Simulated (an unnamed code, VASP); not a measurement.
# Two plane-wave programs on Ir

```
CELL_PARAMETERS angstrom
0.00000 2.03990 1.61805
2.03990 0.00000 1.61805
2.03990 2.03990 0.00000
ATOMIC_POSITIONS crystal
Ir 0.00000 0.00000 0.00000
```

Alike in both runs: task single point; functional LDA; k mesh 22 × 22 × 22; occupations gaussian, width 0.15 eV; no spin polarisation.

|  | VASP | unnamed code |
| --- | --- | --- |
| version | VASP 6.6.1 | unnamed code |
| potentials or method | VASP PAW LDA potentials, release 64 (Ir_sv_GW) | scalar-relativistic, plane waves, PAW |
| plane-wave cutoff (eV) | 560 | 420 |
| valence electrons in the cell | 17 | 17 |

The unnamed code gave:

| Property | Result |
| --- | --- |
| gap on the k mesh at the Fermi level (eV) | none |
| pressure (GPa) | 21.3 |
| traceless stress, the component that is largest in VASP (GPa) | 38.62 |

Problem. What did VASP give for the same quantities?

Solution. gap on the k mesh at the Fermi level (eV): none; pressure (GPa): 21.0; traceless stress, the component that is largest in VASP (GPa): 38.35.

The unnamed code warns that its potentials were made for another functional, while VASP's fit it. LDA's correlation is that of Perdew and Zunger in VASP and of Perdew and Wang (1992) in the unnamed code. A gap of «none» marks a metal or a gap that the smearing closes.

Neither program's run includes spin-orbit coupling.

Time and hardware:

- unnamed code: 13 s of wall time on 1 thread of an Intel Xeon Platinum 8223CL (Skylake/Cascade Lake), started by `dft run input.yaml --threads 1 --pin off --max-ram 2048MiB --backend cpu --events-out ev --progress --plain --runs-dir out`.

Each time is that of a single run on a host shared with other jobs, which can slow it. A time includes anything else that the run computed. The unnamed code was a development build. These times show the scale of the cost.
